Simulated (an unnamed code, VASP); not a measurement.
Au in VASP and in the unnamed code

INCAR

```
SYSTEM = Au
ALGO = Normal
EDIFF = 1E-6
ENCUT = 520
GGA = PS
ISIF = 2
ISMEAR = 0
LASPH = .True.
LCHARG = .True.
LELF = .True.
LREAL = .False.
LVHAR = .True.
LWAVE = .False.
NBANDS = 18
NELM = 60
PREC = Accurate
SIGMA = 0.15
```

The input KPOINTS:

```
k-points
0
Gamma
  18 18 10
  0 0 0
```

POSCAR

```
Au
1.0
    2.8274984502      0.0000000000      0.0000000000
   -1.4137492251      2.4486854870      0.0000000000
    0.0000000000      0.0000000000      4.7580000000
Au
2
Direct
    0.3333333333      0.6666666667      0.7500000000
    0.6666666667      0.3333333333      0.2500000000
```

Input for the unnamed code:

```yaml
crystal:
  lattice:
    - [2.8274984502, 0.0, 0.0]
    - [-1.4137492251, 2.448685487, 0.0]
    - [0.0, 0.0, 4.758]
  atoms:
    - { symbol: Au, position: [0.3333333333, 0.6666666667, 0.75] }
    - { symbol: Au, position: [0.6666666667, 0.3333333333, 0.25] }
basis:
  ecutwfc: 420
kpoints:
  mp_grid: { grid: [18, 18, 10] }
hamiltonian:
  xc: pbesol
scf:
  occupations: { method: gaussian, width: 0.15 }
output:
  forces: true
  stress: true
  eigenvalues: true
  write_density: true
  write_potential: true
  elf: true
  volumetric_format: npy
```

Change from the starting cell: strain -0.025 along x and y, -0.025 along z, atoms carried along.

Alike in both runs: task single point; functional PBEsol; k mesh 18 × 18 × 10; occupations gaussian, width 0.15 eV; no spin polarisation.

|  | VASP | unnamed code |
| --- | --- | --- |
| version | VASP 6.6.1 | unnamed code |
| potentials or method | VASP PAW PBE potentials, release 64 (Au) | scalar-relativistic, plane waves, PAW |
| plane-wave cutoff (eV) | 520 | 420 |
| valence electrons in the cell | 22 | 38 |

```csv
,VASP,unnamed code,unnamed code less VASP
gap on the k mesh at the Fermi level (eV),none,none,-
pressure (GPa),6.0,6.3,+0.32
"traceless stress, the component that is largest in VASP (GPa)",-0.49,-0.47,+0.020
```

VASP's potentials were made for PBE, not for PBEsol. A gap of «none» marks a metal or a gap that the smearing closes. VASP's potentials hold 22 valence electrons a cell and the unnamed code's 38, so a difference there can come from the potentials and not from the codes.

Neither program's run includes spin-orbit coupling.

Cost of the runs:

- unnamed code: 9.5 s of wall time on 1 thread of an Arm Neoverse V1, started by `dft run input.yaml --threads 1 --pin off --max-ram 2560MiB --backend cpu --events-out ev --progress --plain --runs-dir out`.

Each run was timed once on a shared host, so it is rough. A time includes anything else that the run computed. The unnamed code was a development build.
